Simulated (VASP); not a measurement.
Here is a VASP 6.6.1 calculation.

Contents of INCAR:

```
SYSTEM = BN
  ALGO = Normal
  EDIFF = 1E-6
  ENCUT = 520
  GGA = PE
  ISIF = 2
  ISMEAR = 0
  ISPIN = 2
  LASPH = .TRUE.
  LCHARG = .FALSE.
  LORBIT = 11
  LREAL = .FALSE.
  LWAVE = .FALSE.
  MAGMOM = 0.5 0.5
  NBANDS = 15
  NELM = 150
  PREC = Accurate
  SIGMA = 0.05
```

File KPOINTS:

```
k-points
0
G
  1 1 25
  0 0 0
```

File POSCAR:

```
BN
1.0
    9.6000000000      0.0000000000      0.0000000000
    0.0000000000      9.3000000000      0.0000000000
    0.0000000000      0.0000000000      2.6221090915
B N
1 1
Direct
    0.4999999132      0.5000000000      0.0000000000
    0.5000000868      0.5000000000      0.5000000000
```

Potentials or basis: VASP PAW PBE potentials, release 64 (B, N).

Run with:

```bash
$ cat potpaw_PBE.64/B/POTCAR potpaw_PBE.64/N/POTCAR > POTCAR
$ mpirun -np 1 vasp_std > vasp.out
```

(1) Predict the band gap on the k mesh.

(2) Estimate the net moment.

Answers

(1) 4.03 eV.

(2) 0.00 μB per cell.

The PBE single point behind this (2 atoms in its input) took 91 s of wall time on one MPI rank of Intel Xeon Platinum 8259CL (Skylake/Cascade Lake). The host was shared with other jobs.
